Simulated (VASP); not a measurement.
# Ni (P6_3/mmc) in VASP: a series of runs, part 2 of 2

VASP 6.6.1. Earlier steps stand in the parts before.

## (4) Relaxation of cell and atoms, revPBE

This run uses another cell than the first one, of 10.94 Å³/atom.

Contents of INCAR:

```
SYSTEM = Ni
PREC = Accurate
ENCUT = 600
EDIFF = 1E-6
ISMEAR = -1
SIGMA = 0.1
LREAL = .FALSE.
LASPH = .TRUE.
NELM = 80
ALGO = Normal
ISIF = 3
LWAVE = .FALSE.
LCHARG = .FALSE.
GGA = RE
IBRION = 2
NSW = 80
EDIFFG = -0.01
```

Contents of KPOINTS:

```
Automatic mesh
0
G
  14 14 4
  0 0 0
```

Contents of POSCAR:

```
Ni
1.0
    2.4917559660      0.0000000000      0.0000000000
   -1.2458779830      2.1579239666      0.0000000000
    0.0000000000      0.0000000000      8.1380749850
Ni
4
Direct
    0.0000000000      0.0000000000      0.0000000000
    0.0000000000      0.0000000000      0.5000000000
    0.3333333333      0.6666666667      0.2500000000
    0.6666666667      0.3333333333      0.7500000000
```

Potentials or basis: VASP PAW PBE potentials, release 64 (Ni).

Command:

```console
cat potpaw_PBE.64/Ni/POTCAR > POTCAR
mpirun -np 1 vasp_std > vasp.out
```

OUTCAR:

```text
SYSTEM = Ni
   PREC = Accurate
   ENCUT = 600
   EDIFF = 1E-6
   ISMEAR = -1
   LREAL = .FALSE.
   LASPH = .TRUE.
   NELM = 80
   ISIF = 3
   GGA = RE
   IBRION = 2
   NSW = 80
   EDIFFG = -0.01

 ion  position               nearest neighbor table
   1  0.000  0.000  0.000-   3 2.49   4 2.49   4 2.49   3 2.49   4 2.49   3 2.49
   2  0.000  0.000  0.500-   3 2.49   4 2.49   4 2.49   3 2.49   4 2.49   3 2.49
   3  0.333  0.667  0.250-   1 2.49   2 2.49   1 2.49   2 2.49   1 2.49   2 2.49
   4  0.667  0.333  0.750-   1 2.49   2 2.49   1 2.49   2 2.49   1 2.49   2 2.49

  LATTYP: Found a hexagonal cell.
 ALAT       =     2.4917559660
 C/A-ratio  =     3.2660000000

  Lattice vectors:

 A1 = (   2.4917559660,   0.0000000000,   0.0000000000)
 A2 = (  -1.2458779830,   2.1579239666,   0.0000000000)
 A3 = (   0.0000000000,   0.0000000000,   8.1380749850)

Analysis of symmetry for initial positions (statically):
=====================================================================
 Subroutine PRICEL returns:
 Original cell was already a primitive cell.

 Routine SETGRP: Setting up the symmetry group for a
 hexagonal supercell.

 Subroutine GETGRP returns: Found 24 space group operations
 (whereof 12 operations were pure point group operations)
 out of a pool of 24 trial point group operations.

The static configuration has the point symmetry D_3d.
 The point group associated with its full space group is D_6h.

Analysis of symmetry for dynamics (positions and initial velocities):
=====================================================================
 Subroutine PRICEL returns:
 Original cell was already a primitive cell.

 Routine SETGRP: Setting up the symmetry group for a
 hexagonal supercell.

 Subroutine GETGRP returns: Found 24 space group operations
 (whereof 12 operations were pure point group operations)
 out of a pool of 24 trial point group operations.

The dynamic configuration has the point symmetry D_3d.
 The point group associated with its full space group is D_6h.

 Subroutine INISYM returns: Found 24 space group operations
 (whereof 12 operations are pure point group operations),
 and found     1 'primitive' translations

----------------------------------------------------------------------------------------

                                     Primitive cell

  volume of cell :      43.7586

  direct lattice vectors                    reciprocal lattice vectors
     2.491755966  0.000000000  0.000000000     0.401323410  0.231704179  0.000000000
    -1.245877983  2.157923967  0.000000000     0.000000000  0.463408357  0.000000000
     0.000000000  0.000000000  8.138074985     0.000000000  0.000000000  0.122879182

  length of vectors
     2.491755966  2.491755966  8.138074985     0.463408357  0.463408357  0.122879182

  position of ions in fractional coordinates (direct lattice)
     0.000000000  0.000000000  0.000000000
     0.000000000  0.000000000  0.500000000
     0.333333333  0.666666667  0.250000000
     0.666666667  0.333333333  0.750000000

  ion indices of the primitive-cell ions
   primitive index   ion index
                 1           1
                 2           2
                 3           3
[... 35 lines left out ...]
  0.357143 -0.000000  0.000000      6.000000
[... 16 lines left out ...]
  0.285714  0.285714  0.000000      6.000000
  0.357143  0.285714  0.000000      6.000000
 [... further k-points ...]
   k-points           NKPTS =     72   k-points in BZ     NKDIM =     72   number of bands    NBANDS=     24
   number of dos      NEDOS =    301   number of ions     NIONS =      4
   total plane-waves  NPLWV =  28000
   dimension x,y,z NGX =    20 NGY =   20 NGZ =   70
   dimension x,y,z NGXF=    40 NGYF=   40 NGZF=  140
   ions per type =               4
   NGX,Y,Z   is equivalent  to a cutoff of  13.34, 13.34, 14.30 a.u.
   NGXF,Y,Z  is equivalent  to a cutoff of  26.69, 26.69, 28.60 a.u.
 SYSTEM =  Ni
   PREC   = accura    normal or accurate (medium, high low for compatibility)
   ISTART =      0    job   : 0-new  1-cont  2-samecut
   ICHARG =      2    charge: 1-file 2-atom 10-const
   ISPIN  =      1    spin polarized calculation?
   LNONCOLLINEAR =      F non collinear calculations
   LSORBIT =      F    spin-orbit coupling
   LASPH  =      T    aspherical Exc in radial PAW
   ENCUT  =  600.0 eV  44.10 Ry    6.64 a.u.   4.98  4.98 16.25*2*pi/ulx,y,z
   NELM   =     80;   NELMIN=  2; NELMDL= -5     # of ELM steps
   EDIFF  = 0.1E-05   stopping-criterion for ELM
   LREAL  =      F    real-space projection
   EDIFFG = -.1E-01   stopping-criterion for IOM
   NSW    =     80    number of steps for IOM
   IBRION =      2    ionic relax: 0-MD 1-quasi-New 2-CG
   NFREE  =      1    steps in history (QN), initial steepest desc. (CG)
   ISIF   =      3    stress and relaxation
   ISYM   =      2    0-nonsym 1-usesym 2-fastsym
   POTIM  = 0.5000    time-step for ionic-motion
   TEBEG  =    0.0;   TEEND  =   0.0 temperature during run
   PSTRESS=    0.0 pullay stress
   NELECT =      40.0000    total number of electrons
   NUPDOWN=      -1.0000    fix difference up-down
   EMIN   =  10.00;   EMAX   =-10.00  energy-range for DOS
   EFERMI =   0.00;   METHOD = LEGACY
   ISMEAR =    -1;   SIGMA  =   0.10  broadening in eV -4-tet -1-fermi 0-gaus
   EFERMI_NEDOS =   21; number of points for ismear=-14 and -15
   IALGO  =     38    algorithm
   IMIX   =      4    mixing-type and parameters
     AMIX     =   0.40;   BMIX     =  1.00
     AMIX_MAG =   1.60;   BMIX_MAG =  1.00
  volume/ion in A,a.u.               =      10.94        73.82
  Fermi-wavevector in a.u.,A,eV,Ry     =   1.588816  3.002428 34.345698  2.524338
  Thomas-Fermi vector in A             =   2.687762
   LORBIT       =      0    0 simple, 1 ext, 2 COOP (PROOUT), +10 PAW based schemes
   GGA     = RE    functional components
   LHFCALC =     F    Hartree Fock is set to
   AEXX    =    0.0000 exact exchange contribution
   IVDW    =     0    specifies the selected vdW correction
   LEPSILON=     F    determine dielectric tensor
   LRPA    =     F    only Hartree local field effects (RPA)
 conjugate gradient relaxation of ions
 non-spin polarized calculation
  energy-cutoff  :      600.00
  volume of cell :       43.76
 maximum number of plane-waves:      1495
 NGX is ok and might be reduce to    20
   NGX =  9   NGY =  9   NGZ = 33

--------------------------------------- Ionic step        1  -------------------------------------------

 number of electron      39.9999992 magnetization

 Free energy of the ion-electron system (eV)
  ---------------------------------------------------
  ext. energy  EPLUGINS =         0.00000000
  ---------------------------------------------------
  free energy    TOTEN  =       -20.16904708 eV

  energy without entropy =      -19.80597166  energy(sigma->0) =      -19.98750937

------------------------ aborting loop because EDIFF is reached ----------------------------------------

  FORCE on cell =-STRESS in cart. coord.  units (eV):
  Direction    XX          YY          ZZ          XY          YZ          ZX
  --------------------------------------------------------------------------------------
  -------------------------------------------------------------------------------------
  Total        0.7164635      0.7164635      0.9106611      0.0000000      0.0000000      0.0000000
  in kB       26.2325982     26.2325982     33.3429497      0.0000000      0.0000000      0.0000000
  external PRESSURE =      28.6027154 kB  Pullay stress =       0.0000000 kB
[... 177 lines left out ...]
--------------------------------------- Ionic step        6  -------------------------------------------

 number of electron      39.9999989 magnetization

 Free energy of the ion-electron system (eV)
  ---------------------------------------------------
  ext. energy  EPLUGINS =         0.00000000
  ---------------------------------------------------
  free energy    TOTEN  =       -20.17493534 eV

  energy without entropy =      -19.80810771  energy(sigma->0) =      -19.99152152

 E-fermi :   9.0428     XC(G=0): -13.0441

 val. band max:        9.0391531239   @ k =   0.2857  -0.0000   0.0000
 cond. band min:       9.0437450596   @ k =   0.3571   0.2143   0.5000
 fundamental gap:      0.0045919357
 Fermi energy:         9.0427789989

 k-point     1 :       0.0000    0.0000    0.0000
  band No.  band energies     occupation
      1       0.3174      2.00000
      2       2.5270      2.00000
      3       2.5273      2.00000
      4       4.7135      2.00000
      5       6.8535      2.00000
      6       6.8805      2.00000
[... 637 lines left out ...]
     23      14.4000      0.00000
     24      14.4902      0.00000

 [... further k-points ...]

------------------------ aborting loop because EDIFF is reached ----------------------------------------

  FORCE on cell =-STRESS in cart. coord.  units (eV):
  Direction    XX          YY          ZZ          XY          YZ          ZX
  --------------------------------------------------------------------------------------
  -------------------------------------------------------------------------------------
  Total        0.0343004      0.0343004      0.0356822      0.0000000      0.0000000     -0.0000000
  in kB        1.2375998      1.2375998      1.2874553      0.0000000      0.0000000     -0.0000000
  external PRESSURE =       1.2542183 kB  Pullay stress =       0.0000000 kB
[... 19 lines left out ...]
  FREE ENERGIE OF THE ION-ELECTRON SYSTEM (eV)
  ---------------------------------------------------
  free  energy   TOTEN  =       -20.1749353436 eV

  energy  without entropy=      -19.8081077052  energy(sigma->0) =      -19.99152152

 reached required accuracy - stopping structural energy minimisation
```

OSZICAR:

```text
N       E                     dE             d eps       ncg     rms          rms(c)
DAV:   1     0.265619344968E+03    0.26562E+03   -0.20390E+04  3480   0.266E+03
DAV:   2    -0.869528174053E+01   -0.27431E+03   -0.26849E+03  3544   0.418E+02
DAV:   3    -0.237408457927E+02   -0.15046E+02   -0.14486E+02  3632   0.134E+02
DAV:   4    -0.240332076309E+02   -0.29236E+00   -0.28935E+00  3824   0.179E+01
[... 53 lines left out ...]
DAV:   2    -0.201749543409E+02    0.55660E-04   -0.10308E-04  3920   0.178E-01    0.272E-02
DAV:   3    -0.201749559213E+02   -0.15805E-05   -0.12666E-04  4672   0.194E-01    0.668E-02
DAV:   4    -0.201749406395E+02    0.15282E-04   -0.17763E-04  4040   0.251E-01    0.281E-02
DAV:   5    -0.201749356457E+02    0.49938E-05   -0.20222E-05  3704   0.799E-02    0.284E-03
DAV:   6    -0.201749353436E+02    0.30207E-06   -0.18785E-06  1832   0.169E-02
   6 F= -.20174935E+02 E0= -.19991522E+02  d E =-.663800E-04
```

CONTCAR:

```text
Ni
   1.00000000000000
     2.5013962718248233   -0.0000000000000000    0.0000000000000000
    -1.2506981359124116    2.1662727163446940   -0.0000000000000000
     0.0000000000000000    0.0000000000000000    8.1947226177104486
  Ni
     4
Direct
     0.0000000000000000    0.0000000000000000    0.0000000000000000
     0.0000000000000000    0.0000000000000000    0.5000000000000000
     0.3333333332999970    0.6666666667000030    0.2500000000000000
     0.6666666667000030    0.3333333332999970    0.7500000000000000

  0.00000000E+00  0.00000000E+00  0.00000000E+00
  0.00000000E+00  0.00000000E+00  0.00000000E+00
  0.00000000E+00  0.00000000E+00  0.00000000E+00
  0.00000000E+00  0.00000000E+00  0.00000000E+00
```

Run time: 9.7 min. Hardware: 1 thread of AMD EPYC 7R13, shared host; peak memory 0.19 GiB.

What came out:

```yaml
Free_energy: -20.1749 eV
Relaxed_volume: 11.10 Å³/atom
Relaxed_cell: a = 2.501 Å, b = 2.501 Å, c = 8.195 Å, α = 90.00°, β = 90.00°, γ = 120.00°
Space_group_after_relaxing_to_0.1_Å: P6_3/mmc (No. 194)
Energy_gained_by_relaxing: 1.5 meV/atom
Ionic_steps: 6
Pressure_after_relaxing: 0.1 GPa
```

Step by step:
```
step  energy change (eV)  largest force (eV/Å)  pressure (GPa)  volume (Å³)
   1              0.0000                0.0000            2.86        43.76
   2             -0.0015                0.0000           -2.41        45.01
   3             -0.0058                0.0000           -0.04        44.42
   4             -0.0058                0.0000            0.00        44.41
   5             -0.0059                0.0000            0.12        44.41
   6             -0.0059                0.0000            0.13        44.40
```

Final structure:
```
CELL_PARAMETERS angstrom
2.50140 0.00000 0.00000
-1.25070 2.16627 0.00000
0.00000 0.00000 8.19472
ATOMIC_POSITIONS crystal
Ni 0.00000 0.00000 0.00000
Ni 0.00000 0.00000 0.50000
Ni 0.33333 0.66667 0.25000
Ni 0.66667 0.33333 0.75000
```

Caveat: the highest band is partly filled, so the run has too few bands; the PAW data sets were made with another functional, which shifts forces and pressure a little; the run has no spin polarisation.

## (5) The runs side by side

| task | cell | k mesh | cutoff (eV) | gap on the mesh (eV) | pressure (GPa) |
| --- | --- | --- | --- | --- | --- |
| single point | a = 2.534, b = 2.534, c = 8.302 Å, angles 90.0, 90.0, 120.0°, 4 atoms | 16 × 16 × 5 | 520 | none | -6.3 |
| single point | a = 2.597, b = 2.597, c = 8.510 Å, angles 90.0, 90.0, 120.0°, 4 atoms | 16 × 16 × 5 | 520 | none | -15.4 |
| relaxation of cell and atoms | relaxed from a = 2.492, b = 2.492, c = 8.138 Å, angles 90.0, 90.0, 120.0°, 4 atoms | 14 × 14 × 4 | 600 | - | 0.1 |

Alike in all rows: level revPBE; potentials or basis VASP PAW PBE potentials, release 64 (Ni); no spin polarisation; smearing fermi-dirac 0.1 eV.

Caveats: the PAW data sets were made with another functional, which shifts forces and pressure a little; the run has no spin polarisation; the cell stands under tension (at least some runs); the highest band is partly filled, so the run has too few bands (at least some runs).

Total energies depend on the potentials used, so only differences within one code and one set of settings carry meaning.
